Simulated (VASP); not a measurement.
Runs of VASP 6.6.1 on LiZr2Mo. The structure is that of space group P6/mmm (No. 191), or close to it. The cells are those of the table. The cell was generated, and may not be a known phase.

| task | spin | cell | cutoff (eV) | gap on the mesh (eV) | pressure (GPa) |
| --- | --- | --- | --- | --- | --- |
| single point | off | a = 4.687, b = 4.687, c = 4.195 Å, angles 90.0, 90.0, 120.0°, 4 atoms | 520 | none | - |
| single point | off | a = 4.004, b = 4.004, c = 5.143 Å, angles 90.0, 90.0, 120.0°, 4 atoms | 750 | none | 20.5 |
| relaxation of cell and atoms | off | relaxed from a = 4.004, b = 4.004, c = 5.143 Å, angles 90.0, 90.0, 120.0°, 4 atoms | 600 | none | -0.1 |
| single point | collinear | a = 4.687, b = 4.687, c = 4.195 Å, angles 90.0, 90.0, 120.0°, 4 atoms | 750 | none | (a) |

Alike in all rows: level PBE; potentials or basis VASP PAW PBE potentials, release 64 (Li_sv, Zr_sv, Mo_sv); k mesh 6 × 6 × 4; smearing gaussian 0.1 eV.

**Question.** Estimate the missing entries.

**Answer.** (a) 1.8.

Caveats: some runs use coarse meshes; the cutoff is under 1.25 times the usual one of these potentials, so pressure, stress and relaxed cells hold a basis-set (Pulay) error (at least some runs); the stress differs along the axes, from -24 to 43 GPa (at least some runs); a cell axis changed by over 15 % at a fixed basis, so the end point is rough (at least some runs).

A k mesh can miss the band edges, and the runs leave out spin-orbit coupling on Mo, Zr.

A gap of «none» marks levels without a gap at the run's occupations.

Wall time of the runs with 4 atoms in the input: PBE single point (3 runs), 43 s to 4.1 min each; PBE cell relaxation, 3.9 min. They ran on one MPI rank of Intel Xeon 8481C or Intel Xeon Platinum 8259CL (Skylake/Cascade Lake). Launch command: `mpirun -np 1 vasp_std > vasp.out`. This isn't a like-for-like benchmark. The hosts were shared with other jobs.
